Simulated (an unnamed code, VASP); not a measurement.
MoS2: VASP beside the unnamed code

INCAR

```
SYSTEM = MoS2
PREC = Accurate ; ENCUT = 600
EDIFF = 1E-6 ; ISMEAR = -1
SIGMA = 0.05 ; LREAL = .False.
LASPH = .True. ; NELM = 150
ALGO = Normal ; ISIF = 3
LWAVE = .False. ; LCHARG = .False.
LMAXMIX = 4 ; LDAU = .True.
LDAUTYPE = 2 ; LDAUL = 2 -1
LDAUU = 3 0 ; LDAUJ = 0 0
LDAUPRINT = 1 ; GGA = PS
IBRION = 2 ; NSW = 60
EDIFFG = -0.01
```

File KPOINTS:

```
Automatic mesh
0
Gamma
  10 10 2
  0 0 0
```

File POSCAR:

```
MoS2
1.0
    3.1845414560      0.0000000000      0.0000000000
   -1.5922707280      2.7578938003      0.0000000000
    0.0000000000      0.0000000000     21.6705347200
Mo S
2 4
Direct
    0.3333333333      0.6666666667      0.8511602300
    0.6666666667      0.3333333333      0.1488397700
    0.6666666667      0.3333333333      0.7796253900
    0.3333333333      0.6666666667      0.0772510000
    0.6666666667      0.3333333333      0.9227490000
    0.3333333333      0.6666666667      0.2203746100
```

input.yaml

```yaml
crystal:
  lattice:
    - [3.184541456, 0.0, 0.0]
    - [-1.592270728, 2.7578938003, 0.0]
    - [0.0, 0.0, 21.67053472]
  atoms:
    - { symbol: Mo, position: [0.3333333333, 0.6666666667, 0.85116023] }
    - { symbol: Mo, position: [0.6666666667, 0.3333333333, 0.14883977] }
    - { symbol: S, position: [0.6666666667, 0.3333333333, 0.77962539] }
    - { symbol: S, position: [0.3333333333, 0.6666666667, 0.077251] }
    - { symbol: S, position: [0.6666666667, 0.3333333333, 0.922749] }
    - { symbol: S, position: [0.3333333333, 0.6666666667, 0.22037461] }
hamiltonian:
  xc: pbesol
  pseudopotentials: { kind: paw }
  hubbard: { sites: [{ species: Mo, l: d, u_eff: 3.0 }] }
kpoints:
  mp_grid: { grid: [10, 10, 2] }
scf:
  occupations: { method: fermi_dirac, width: 0.05 }
output:
  forces: true
  stress: true
  eigenvalues: true
  write_density: true
  write_potential: true
  elf: true
  volumetric_format: npy
relax:
  f_tol: 0.01
  max_steps: 40
  cell: { stress_tol: 0.05 }
```

Alike in both runs: task relaxation of cell and atoms; functional PBEsol; k mesh 10 × 10 × 2; occupations fermi-dirac, width 0.05 eV; no spin polarisation; Hubbard terms Mo d U = 3.0 eV.

|  | VASP | unnamed code |
| --- | --- | --- |
| version | VASP 6.6.1 | unnamed code |
| potentials or method | VASP PAW PBE potentials, release 64 (Mo_sv, S) | unnamed-code PAW |
| plane-wave cutoff (eV) | 600 | 420 |
| valence electrons in the cell | 52 | 52 |

```tsv
	VASP	unnamed code	unnamed code less VASP
gap on the k mesh at the Fermi level, each at its own relaxed structure (eV)	1.46	1.48	+0.027
relaxed volume (Å³/atom)	30.51	30.69	+0.180
relaxed length of the cell vector where the two differ most in proportion (Å)	21.257	21.554	+0.2972
```

VASP's potentials were made for PBE, not for PBEsol. The programs project onto different local orbitals, so the same U acts differently, and such runs can settle in different states.

Noted on the unnamed code's run: the plane-wave basis is chosen anew once the cell has moved, so the energies of steps on either side of that aren't comparable.

How long it took:

|  | VASP | unnamed code |
| --- | --- | --- |
| wall time | not given | 34 s |
| run on | 1 core | 2 threads |
| processor | virtual AMD Turin | Arm Neoverse V2 |
| launch command | `mpirun -np 1 vasp_std > vasp.out` | `dft run input.yaml --threads 2 --pin off --max-ram 5632MiB --backend cpu --events-out ev --progress --plain --runs-dir out` |

Each run was timed once on a shared host, so it is rough. The unnamed code's time covers its whole relaxation, of 5 steps. The unnamed code was a development build. These times show the scale of the cost.
